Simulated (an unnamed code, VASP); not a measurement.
# Two plane-wave programs on LaH

INCAR

```
ALGO = Fast
EDIFF = 1E-6
ENCUT = 520
GGA = PE
ISIF = 2
ISMEAR = 0
LASPH = True
LCHARG = False
LREAL = False
LWAVE = False
NBANDS = 13
NELM = 60
PREC = Accurate
SIGMA = 0.1
```

The input KPOINTS:

```
k-points
0
Gamma
  14 14 14
```

File POSCAR:

```
LaH
1.0
    0.0000000000      2.5508865238      2.5508865238
    2.5508865238      0.0000000000      2.5508865238
    2.5508865238      2.5508865238      0.0000000000
La H
1 1
Direct
    0.0000000000      0.0000000000      0.0000000000
    0.5000000000      0.5000000000      0.5000000000
```

Input for the unnamed code:

```yaml
crystal:
  lattice:
    - [0.0, 2.5508865238, 2.5508865238]
    - [2.5508865238, 0.0, 2.5508865238]
    - [2.5508865238, 2.5508865238, 0.0]
  atoms:
    - { symbol: La, position: [0.0, 0.0, 0.0] }
    - { symbol: H, position: [0.5, 0.5, 0.5] }
basis:
  ecutwfc: 420
kpoints:
  mp_grid: { grid: [14, 14, 14] }
hamiltonian:
  xc: pbe
scf:
  occupations: { method: gaussian, width: 0.1 }
output:
  forces: true
  stress: true
  eigenvalues: true
  write_density: true
  write_potential: true
  elf: true
  volumetric_format: npy
```

Alike in both runs: task single point; functional PBE; k mesh 14 × 14 × 14; occupations gaussian, width 0.1 eV; no spin polarisation.

|  | VASP | unnamed code |
| --- | --- | --- |
| version | VASP 6.6.1 | unnamed code |
| potentials or method | VASP PAW PBE potentials, release 64 (La, H) | scalar-relativistic, plane waves, PAW |
| plane-wave cutoff (eV) | 520 | 420 |
| valence electrons in the cell | 12 | 12 |

|  | VASP | unnamed code | unnamed code less VASP |
| --- | --- | --- | --- |
| gap on the k mesh at the Fermi level (eV) | none | none | - |
| pressure (GPa) | 5.6 | 5.6 | +0.05 |

A gap of «none» marks a metal or a gap that the smearing closes. With one functional, cell and mesh, what is left measures potentials, basis and numerics.

Spin-orbit coupling is off throughout.

How long it took:

- unnamed code: 2.7 s of wall time on 1 thread of an Arm Neoverse V1, started by `dft run input.yaml --threads 1 --pin off --max-ram 2560MiB --backend cpu --events-out ev --progress --plain --runs-dir out`.

Each run was timed once on a host shared with other jobs, which can slow it. A time includes anything else that the run computed. The unnamed code was a development build.
